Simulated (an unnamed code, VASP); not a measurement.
## In in VASP and in the unnamed code

The input INCAR:

```
PREC = Accurate
ENCUT = 600
EDIFF = 1E-6
ISMEAR = -1
SIGMA = 0.05
LREAL = F
LASPH = T
NELM = 60
ALGO = Normal
ISIF = 3
LWAVE = F
LCHARG = F
GGA = B5
ALDAX = 1.0
AGGAX = 1.0
AGGAC = 1.0
ALDAC = 0.0
IBRION = 2
NSW = 60
EDIFFG = -0.01
```

The input KPOINTS:

```
Automatic mesh
0
Gamma
  11 11 11
```

POSCAR

```
In
1.0
   -1.6254700000      1.6254700000      2.4737000000
    1.6254700000     -1.6254700000      2.4737000000
    1.6254700000      1.6254700000     -2.4737000000
In
1
Direct
    0.0000000000      0.0000000000      0.0000000000
```

File input.yaml:

```yaml
crystal:
  lattice:
    - [-1.62547, 1.62547, 2.4737]
    - [1.62547, -1.62547, 2.4737]
    - [1.62547, 1.62547, -2.4737]
  atoms:
    - { symbol: In, position: [0.0, 0.0, 0.0] }
hamiltonian:
  xc: blyp
  pseudopotentials: { kind: paw }
kpoints:
  mp_grid: { grid: [11, 11, 11] }
scf:
  occupations: { method: fermi_dirac, width: 0.05 }
output:
  forces: true
  stress: true
  eigenvalues: true
relax:
  f_tol: 0.01
  max_steps: 40
  cell: { stress_tol: 0.05 }
```

Alike in both runs: task relaxation of cell and atoms; functional BLYP; k mesh 11 × 11 × 11; occupations fermi-dirac, width 0.05 eV; no spin polarisation.

|  | VASP | unnamed code |
| --- | --- | --- |
| version | VASP 6.6.1 | unnamed code |
| potentials or method | VASP PAW PBE potentials, release 64 (In_d) | unnamed-code PAW |
| plane-wave cutoff (eV) | 600 | 420 |
| valence electrons in the cell | 13 | 13 |

The unnamed code gave:

```
gap on the k mesh at the Fermi level, each at its own relaxed structure (eV) : none
relaxed volume (Å³/atom)                                                     : 31.17
relaxed cell length with the largest relative difference (Å)                 : 3.623
```

Q: What did VASP give for the same quantities?

A: gap on the k mesh at the Fermi level, each at its own relaxed structure (eV): none; relaxed volume (Å³/atom): 31.17; relaxed cell length with the largest relative difference (Å): 3.626.

VASP's potentials were made for PBE, not for BLYP. A gap of «none» marks a metal or a gap that the smearing closes.

Noted on VASP's run: the volume moved by over 15 %. Noted on the unnamed code's run: the volume moved by over 15 %; the plane-wave basis is chosen anew once the cell has moved, so the energies of steps on either side of that aren't comparable.

Cost of the runs:

|  | VASP | unnamed code |
| --- | --- | --- |
| wall time | not given | 15 s |
| run on | 1 core | 2 threads |
| processor | AMD EPYC 9R45 (Zen 5) | Arm Neoverse V1 |
| launch command | `mpirun -np 1 vasp_std > vasp.out` | `dft run input.yaml --threads 2 --pin off --max-ram 5632MiB --backend cpu --events-out ev --progress --plain --runs-dir out` |

Each run was timed once on a shared host, so it is rough. The unnamed code's time covers its whole relaxation, of 10 steps. The unnamed code was a development build. These times show the scale of the cost.
